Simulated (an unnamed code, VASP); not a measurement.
**Si3N4: VASP beside the unnamed code**

POSCAR

```
Si3N4
1.0
    0.0000000000      3.8946186227      3.8946186227
    3.8946186227      0.0000000000      3.8946186227
    3.8946186227      3.8946186227      0.0000000000
Si N
6 8
Direct
    0.1250000000      0.1250000000      0.6250000000
    0.1250000000      0.6250000000      0.1250000000
    0.6250000000      0.1250000000      0.1250000000
    0.1250000000      0.1250000000      0.1250000000
    0.7500000000      0.7500000000      0.7500000000
    0.5000000000      0.5000000000      0.5000000000
    0.3675422916      0.3675422916      0.3675422916
    0.3526268749      0.8824577084      0.8824577084
    0.8824577084      0.8824577084      0.3526268749
    0.8824577084      0.3526268749      0.8824577084
    0.3675422916      0.3675422916      0.8973731251
    0.3675422916      0.8973731251      0.3675422916
    0.8824577084      0.8824577084      0.8824577084
    0.8973731251      0.3675422916      0.3675422916
```

INCAR.step1

```
PREC = Accurate
ENCUT = 600
ISMEAR = 0
SIGMA = 0.02
LREAL = False
LASPH = True
NELM = 80
GGA = PE
ALGO = Normal
EDIFF = 1E-4
LWAVE = True
LCHARG = False
```

Contents of INCAR.step2:

```
PREC = Accurate
ENCUT = 600
EDIFF = 1E-6
ISMEAR = 0
SIGMA = 0.02
LREAL = False
LASPH = True
NELM = 80
ALGO = Normal
ISIF = 3
LWAVE = False
LCHARG = False
METAGGA = R2SCAN
LMIXTAU = True
IBRION = 2
NSW = 70
EDIFFG = -0.005
ISTART = 1
```

The input KPOINTS:

```
regular mesh
0
Gamma
  6 6 6
```

Input for the unnamed code:

```yaml
crystal:
  lattice:
    - [0.0, 3.8946186227, 3.8946186227]
    - [3.8946186227, 0.0, 3.8946186227]
    - [3.8946186227, 3.8946186227, 0.0]
  atoms:
    - { symbol: Si, position: [0.125, 0.125, 0.625] }
    - { symbol: Si, position: [0.125, 0.625, 0.125] }
    - { symbol: Si, position: [0.625, 0.125, 0.125] }
    - { symbol: Si, position: [0.125, 0.125, 0.125] }
    - { symbol: Si, position: [0.75, 0.75, 0.75] }
    - { symbol: Si, position: [0.5, 0.5, 0.5] }
    - { symbol: "N", position: [0.3675422916, 0.3675422916, 0.3675422916] }
    - { symbol: "N", position: [0.3526268749, 0.8824577084, 0.8824577084] }
    - { symbol: "N", position: [0.8824577084, 0.8824577084, 0.3526268749] }
    - { symbol: "N", position: [0.8824577084, 0.3526268749, 0.8824577084] }
    - { symbol: "N", position: [0.3675422916, 0.3675422916, 0.8973731251] }
    - { symbol: "N", position: [0.3675422916, 0.8973731251, 0.3675422916] }
    - { symbol: "N", position: [0.8824577084, 0.8824577084, 0.8824577084] }
    - { symbol: "N", position: [0.8973731251, 0.3675422916, 0.3675422916] }
basis:
  ecutwfc: 500
kpoints:
  mp_grid: { grid: [6, 6, 6] }
hamiltonian:
  xc: r2scan
scf:
  occupations: { method: gaussian, width: 0.02 }
output:
  forces: true
  stress: true
  eigenvalues: true
relax:
  adjacent_minimum: "off"
  f_tol: 0.005
  max_steps: 50
  cell: { stress_tol: 0.05 }
```

Alike in both runs: task relaxation of cell and atoms; functional r2SCAN; k mesh 6 × 6 × 6; occupations gaussian, width 0.02 eV; no spin polarisation.

```csv
,VASP,unnamed code
version,VASP 6.6.1,unnamed code
potentials or method,"VASP PAW PBE potentials, release 64 (Si, N)","scalar-relativistic, plane waves, PAW"
plane-wave cutoff (eV),600,500
valence electrons in the cell,64,64
```

The unnamed code gave:

| Quantity | Value |
| --- | --- |
| gap on the k mesh at the Fermi level, each at its own relaxed structure (eV) | 4.03 |
| relaxed volume (Å³/atom) | 8.25 |
| relaxed length of the cell vector where the two differ most in proportion (Å) | 5.466 |

Problem. What did VASP give for the same quantities?

Solution. gap on the k mesh at the Fermi level, each at its own relaxed structure (eV): 4.03; relaxed volume (Å³/atom): 8.25; relaxed length of the cell vector where the two differ most in proportion (Å): 5.467.

VASP's potentials were made for PBE, not for r2SCAN.

Run times:

- unnamed code: 29 s of wall time on 4 threads of an Intel Xeon Platinum 8259CL (Skylake/Cascade Lake), started by `dft run input.yaml --threads 4 --pin off --max-ram 10240MiB --backend cpu --events-out ev --progress --plain --runs-dir out`.

Each run was timed once on a shared host, so it is rough. The unnamed code's time covers its whole relaxation, of 5 steps. The unnamed code was a development build.
